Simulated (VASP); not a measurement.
# Si30Sb (a cell with a defect) in VASP: a series of runs

Aim: see how the results for Si30Sb (a cell with a defect) move with the level of theory and the settings. Levels: PBE, r2SCAN, LDA. Tasks: single point.

All numbers are computed with VASP 6.6.1; they aren't measurements. Logs are shortened: lines on timing, memory, paths and dates and some standing lists are left out, and cuts for length are marked.

### Step 1. The cell of the first run

The cell holds a defect, 31 atoms: a = 9.474 Å, b = 9.474 Å, c = 9.474 Å, α = 109.47°, β = 109.47°, γ = 109.47°.

### Step 2. Single point, PBE

Contents of INCAR:

```
PREC = Accurate ; ENCUT = 400
EDIFF = 1E-6 ; ISMEAR = -1
SIGMA = 0.01 ; LREAL = Auto
LASPH = True ; NELM = 120
ALGO = Normal ; ISIF = 2
LWAVE = False ; LCHARG = True
GGA = PE ; LELF = True
LVHAR = True ; NBANDS = 84
NELECT = 126.0 ; GGA_COMPAT = False
```

Contents of KPOINTS:

```
Automatic mesh
0
Gamma
  1 1 1
  0.25 0.25 0.25
```

Contents of POSCAR:

```
Si30Sb
1.0
   -5.4697269700      5.4697269700      5.4697269700
    5.4697269700     -5.4697269700      5.4697269700
    5.4697269700      5.4697269700     -5.4697269700
Si Sb
30 1
Direct
   -0.0025567090     -0.0020298088      0.2482588267
    0.0013635050      0.2526342736      0.0019078649
   -0.0017801620      0.5010521576      0.7480950187
    0.0012248326      0.7482577325      0.5001342873
    0.2458758924     -0.0009448369     -0.0005989330
    0.2501804948      0.2504202691      0.7546125287
    0.2497598157      0.7494778117      0.2503115800
    0.5005502130      0.0041763511      0.7513556934
    0.4869987139      0.2548664691      0.4941824363
    0.5039328316      0.5010396342      0.2584366656
    0.5008337738      0.7516817608      0.0052666249
    0.7478757208      0.0030074627      0.5013992499
    0.7539890972      0.2538122118      0.2528895880
    0.7495590772      0.5010540773     -0.0025526868
    0.7330822950      0.7472160900      0.7403590750
   -0.0003182060      0.0009214354      0.5011784894
    0.0064102834      0.2510852932      0.2517349600
    0.0004292719      0.5010441134     -0.0006918993
   -0.0102828716      0.7485413847      0.7468298733
    0.2480670438     -0.0027321291      0.2495161107
    0.2525411246      0.2529946207      0.0063532422
    0.2526234870      0.5010686118      0.7577072901
    0.2564110618      0.7510401383      0.5017208382
    0.4997794250      0.0011544452      0.0012886384
    0.4983533026      0.2522398298      0.7477202285
    0.5005780938      0.7491044841      0.2544115104
    0.7518810395      0.0048692558      0.7533322088
    0.7422696822      0.2535261829      0.4993283056
    0.7481277443      0.5010441134      0.2472984497
    0.7472067660      0.7498961141     -0.0034253995
    0.3367381974      0.5010825065      0.5160861804
```

Potentials or basis: VASP PAW PBE potentials, release 64 (Si, Sb).

Launch:

```sh
$ cat potpaw_PBE.64/Si/POTCAR potpaw_PBE.64/Sb/POTCAR > POTCAR
$ mpirun -np 1 vasp_std > vasp.out
```

OUTCAR:

```text
PREC = Accurate
   ENCUT = 400
   EDIFF = 1E-6
   ISMEAR = -1
   LREAL = Auto
   LASPH = True
   NELM = 120
   ISIF = 2
   GGA = PE
   NELECT = 126.0

 ion  position               nearest neighbor table
   1  0.997  0.998  0.248-  17 2.36  30 2.37  20 2.37  16 2.38
   2  0.001  0.253  0.002-  27 2.36  17 2.36  18 2.36  21 2.36
   3  0.998  0.501  0.748-  18 2.37  19 2.38  28 2.38  22 2.38
   4  0.001  0.748  0.500-  19 2.37  29 2.38  16 2.40  23 2.40
   5  0.246  0.999  0.999-  21 2.36  20 2.37  24 2.39  19 2.40
   6  0.250  0.250  0.755-  22 2.36  25 2.37  21 2.37  16 2.38
[... 22 lines left out ...]
  29  0.748  0.501  0.247-  10 2.35  14 2.37   4 2.38  13 2.38
  30  0.747  0.750  0.997-  14 2.37  11 2.37   1 2.37  15 2.38
  31  0.337  0.501  0.516-  22 2.66  23 2.75  17 2.75  15 3.10   9 3.10  10 3.32

  LATTYP: Found a body centered cubic cell.
 ALAT       =    10.9394539400

  Lattice vectors:

 A1 = (  -5.4697269700,   5.4697269700,   5.4697269700)
 A2 = (   5.4697269700,  -5.4697269700,   5.4697269700)
 A3 = (   5.4697269700,   5.4697269700,  -5.4697269700)

Analysis of symmetry for initial positions (statically):
=====================================================================
 Subroutine PRICEL returns:
 Original cell was already a primitive cell.

 Routine SETGRP: Setting up the symmetry group for a
 body centered cubic supercell.

 Subroutine GETGRP returns: Found  1 space group operations
 (whereof  1 operations were pure point group operations)
 out of a pool of 48 trial point group operations.

The static configuration has the point symmetry C_1 .

Analysis of symmetry for dynamics (positions and initial velocities):
=====================================================================
 Subroutine PRICEL returns:
 Original cell was already a primitive cell.

 Routine SETGRP: Setting up the symmetry group for a
 body centered cubic supercell.

 Subroutine GETGRP returns: Found  1 space group operations
 (whereof  1 operations were pure point group operations)
 out of a pool of 48 trial point group operations.

The dynamic configuration has the point symmetry C_1 .

 Subroutine INISYM returns: Found  1 space group operations
 (whereof  1 operations are pure point group operations),
 and found     1 'primitive' translations

----------------------------------------------------------------------------------------

                                     Primitive cell

  volume of cell :     654.5713

  direct lattice vectors                    reciprocal lattice vectors
    -5.469726970  5.469726970  5.469726970     0.000000000  0.091412241  0.091412241
     5.469726970 -5.469726970  5.469726970     0.091412241  0.000000000  0.091412241
     5.469726970  5.469726970 -5.469726970     0.091412241  0.091412241  0.000000000

  length of vectors
     9.473845016  9.473845016  9.473845016     0.129276431  0.129276431  0.129276431

  position of ions in fractional coordinates (direct lattice)
     0.997443291  0.997970191  0.248258827
     0.001363505  0.252634274  0.001907865
     0.998219838  0.501052158  0.748095019
     0.001224833  0.748257733  0.500134287
     0.245875892  0.999055163  0.999401067
     0.250180495  0.250420269  0.754612529
[... 23 lines left out ...]
     0.747206766  0.749896114  0.996574600
     0.336738197  0.501082506  0.516086180

  ion indices of the primitive-cell ions
   primitive index   ion index
                 1           1
                 2           2
                 3           3
                 4           4
                 5           5
                 6           6
[... 23 lines left out ...]
                30          30
                31          31

----------------------------------------------------------------------------------------

 KPOINTS: Automatic mesh

Automatic generation of k-mesh.
 Grid dimensions read from file:
 generate k-points for:    1    1    1

 Generating k-lattice:

  Cartesian coordinates                     Fractional coordinates (reciprocal lattice)
     0.000000000  0.091412241  0.091412241     1.000000000  0.000000000  0.000000000
     0.091412241  0.000000000  0.091412241     0.000000000  1.000000000  0.000000000
     0.091412241  0.091412241  0.000000000     0.000000000  0.000000000  1.000000000

  Length of vectors
     0.129276431  0.129276431  0.129276431

  Shift w.r.t. Gamma in fractional coordinates (k-lattice)
     0.250000000  0.250000000  0.250000000

 Subroutine IBZKPT returns following result:
 ===========================================

 Found      1 irreducible k-points:

 Following reciprocal coordinates:
            Coordinates               Weight
  0.250000  0.250000  0.250000      2.000000
   k-points           NKPTS =      1   k-points in BZ     NKDIM =      1   number of bands    NBANDS=     84
   number of dos      NEDOS =    301   number of ions     NIONS =     31
   total plane-waves  NPLWV = 262144
   dimension x,y,z NGX =    64 NGY =   64 NGZ =   64
   dimension x,y,z NGXF=   128 NGYF=  128 NGZF=  128
   ions per type =              30   1
   NGX,Y,Z   is equivalent  to a cutoff of  11.23, 11.23, 11.23 a.u.
   NGXF,Y,Z  is equivalent  to a cutoff of  22.46, 22.46, 22.46 a.u.
 SYSTEM =  unknown system
   PREC   = accura    normal or accurate (medium, high low for compatibility)
   ISTART =      0    job   : 0-new  1-cont  2-samecut
   ICHARG =      2    charge: 1-file 2-atom 10-const
   ISPIN  =      1    spin polarized calculation?
   LNONCOLLINEAR =      F non collinear calculations
   LSORBIT =      F    spin-orbit coupling
   LASPH  =      T    aspherical Exc in radial PAW
   ENCUT  =  400.0 eV  29.40 Ry    5.42 a.u.  15.45 15.45 15.45*2*pi/ulx,y,z
   NELM   =    120;   NELMIN=  2; NELMDL= -5     # of ELM steps
   EDIFF  = 0.1E-05   stopping-criterion for ELM
   LREAL  =      T    real-space projection
   EDIFFG = 0.1E-04   stopping-criterion for IOM
   NSW    =      0    number of steps for IOM
   IBRION =     -1    ionic relax: 0-MD 1-quasi-New 2-CG
   NFREE  =      0    steps in history (QN), initial steepest desc. (CG)
   ISIF   =      2    stress and relaxation
   ISYM   =      2    0-nonsym 1-usesym 2-fastsym
   POTIM  = 0.5000    time-step for ionic-motion
   TEBEG  =    0.0;   TEEND  =   0.0 temperature during run
   PSTRESS=    0.0 pullay stress
   NELECT =     126.0000    total number of electrons
   NUPDOWN=      -1.0000    fix difference up-down
   EMIN   =  10.00;   EMAX   =-10.00  energy-range for DOS
   EFERMI =   0.00;   METHOD = LEGACY
   ISMEAR =    -1;   SIGMA  =   0.01  broadening in eV -4-tet -1-fermi 0-gaus
   EFERMI_NEDOS =   21; number of points for ismear=-14 and -15
   IALGO  =     38    algorithm
   IMIX   =      4    mixing-type and parameters
     AMIX     =   0.40;   BMIX     =  1.00
     AMIX_MAG =   1.60;   BMIX_MAG =  1.00
  volume/ion in A,a.u.               =      21.12       142.49
  Fermi-wavevector in a.u.,A,eV,Ry     =   0.945249  1.786261 12.156736  0.893495
  Thomas-Fermi vector in A             =   2.073132
   LORBIT       =      0    0 simple, 1 ext, 2 COOP (PROOUT), +10 PAW based schemes
   GGA     = PE    functional components
   LHFCALC =     F    Hartree Fock is set to
   AEXX    =    0.0000 exact exchange contribution
   IVDW    =     0    specifies the selected vdW correction
   LEPSILON=     F    determine dielectric tensor
   LRPA    =     F    only Hartree local field effects (RPA)
 non-spin polarized calculation
  energy-cutoff  :      400.00
  volume of cell :      654.57
 maximum number of plane-waves:     11872
 NGX is ok and might be reduce to    64
   NGX = 31   NGY = 31   NGZ = 31

 number of electron     125.9999997 magnetization

 Free energy of the ion-electron system (eV)
  ---------------------------------------------------
  ext. energy  EPLUGINS =         0.00000000
  ---------------------------------------------------
  free energy    TOTEN  =      -155.12397348 eV

  energy without entropy =     -155.12348075  energy(sigma->0) =     -155.12372712

 E-fermi :   5.9335     XC(G=0):  -9.3013

 val. band max:        5.8693963363   @ k =   0.2500   0.2500   0.2500
 cond. band min:       5.9974683221   @ k =   0.2500   0.2500   0.2500
 fundamental gap:      0.1280719858
 Fermi energy:         5.9334717711

 k-point     1 :       0.2500    0.2500    0.2500
  band No.  band energies     occupation
      1      -5.5286      2.00000
      2      -5.4974      2.00000
      3      -5.4823      2.00000
      4      -5.3145      2.00000
      5      -3.8671      2.00000
      6      -3.6609      2.00000
[... 67 lines left out ...]
     74       7.3105      0.00000
     75       7.3175      0.00000
 [bands above 75 left out]

------------------------ aborting loop because EDIFF is reached ----------------------------------------

  FORCE on cell =-STRESS in cart. coord.  units (eV):
  Direction    XX          YY          ZZ          XY          YZ          ZX
  --------------------------------------------------------------------------------------
  -------------------------------------------------------------------------------------
  Total       11.2364243      2.3357137     11.2221015      2.1481797     -2.1363852      1.5325804
  in kB       27.5031082      5.7170667     27.4680505      5.2580446     -5.2291754      3.7512578
  external PRESSURE =      20.2294085 kB  Pullay stress =       0.0000000 kB

 VOLUME and BASIS-vectors are now :
 -----------------------------------------------------------------------------
  energy-cutoff  :      400.00
  volume of cell :      654.57
      direct lattice vectors                 reciprocal lattice vectors
    -5.469726970  5.469726970  5.469726970     0.000000000  0.091412241  0.091412241
     5.469726970 -5.469726970  5.469726970     0.091412241  0.000000000  0.091412241
     5.469726970  5.469726970 -5.469726970     0.091412241  0.091412241  0.000000000

 POSITION                                       TOTAL-FORCE (eV/Angst)
 -----------------------------------------------------------------------------------
      1.36079      1.35503      9.55646        -0.018125     -0.002239     -0.004748
      1.38482     -1.36395      1.37886         0.011269      0.022137      0.020283
      1.37250      6.81125      4.10873         0.037205     -0.008080     -0.037869
      6.82166     -1.35047      1.36387         0.007884     -0.005053      0.003983
      9.58614      1.34677      1.34298        -0.008349      0.010807      0.006395
      4.12884      4.12621     -1.38938         0.010036      0.003782      0.002658
[... 23 lines left out ...]
      5.46570      5.43628      2.73775        -0.039230     -0.037570      0.008640
      3.72177      1.92393      1.75980         0.190907     -0.090152     -0.191558
 -----------------------------------------------------------------------------------
    total drift:                               -0.009380      0.001499     -0.000700

  FREE ENERGIE OF THE ION-ELECTRON SYSTEM (eV)
  ---------------------------------------------------
  free  energy   TOTEN  =      -155.1239734795 eV

  energy  without entropy=     -155.1234807512  energy(sigma->0) =     -155.12372712
```

Run time: 4.6 min. Hardware: 1 thread of Intel Xeon 8481C, shared host; peak memory 0.54 GiB.

Results:

```
Free energy   : -155.1240 eV
Largest force : 0.285 eV/Å
```

Forces in eV/Å, atoms in the order of the input:
```
Si  -0.018 -0.002 -0.005
Si   0.011  0.022  0.020
Si   0.037 -0.008 -0.038
Si   0.008 -0.005  0.004
Si  -0.008  0.011  0.006
Si   0.010  0.004  0.003
Si  -0.019  0.024 -0.013
Si   0.003 -0.001  0.018
Si  -0.057 -0.021  0.054
Si  -0.088  0.115  0.088
Si  -0.002  0.003 -0.010
Si  -0.006  0.011  0.009
Si  -0.003 -0.005 -0.008
Si  -0.032 -0.005  0.032
Si  -0.055 -0.019  0.059
Si   0.000  0.001  0.003
Si   0.003 -0.040 -0.055
Si   0.003  0.003 -0.001
Si   0.001  0.006  0.013
Si  -0.020  0.012 -0.002
Si   0.017  0.048  0.009
Si   0.106 -0.012 -0.107
Si   0.054 -0.041 -0.004
Si  -0.003  0.001  0.002
Si  -0.010 -0.037  0.039
Si  -0.010  0.048 -0.016
Si   0.001  0.012  0.019
Si  -0.014  0.006 -0.001
Si  -0.063  0.000  0.063
Si  -0.039 -0.038  0.009
Sb   0.191 -0.090 -0.192
```

Levels at points of the mesh, in eV from the Fermi level:
| k point | band 59 | band 60 | band 61 | band 62 | band 63 | band 64 | band 65 | band 66 | band 67 | band 68 |
| --- | --- | --- | --- | --- | --- | --- | --- | --- | --- | --- |
| (0.25, 0.25, 0.25) | -1.11 | -1.08 | -1.06 | -0.11 | -0.06 | 0.06 | 0.91 | 0.99 | 1.10 | 1.11 |

Caveat: the k points lie up to 0.81 Å⁻¹ apart, too coarse for converged energies, forces and pressures; the cell carries a net charge on a neutralising background, which shifts energy and pressure; the cell is charged against a uniform background, so pressure and absolute levels hang on convention; spin-orbit coupling is left out, which moves the levels of the heavy elements.

(Part 1 of 2 ends here.)
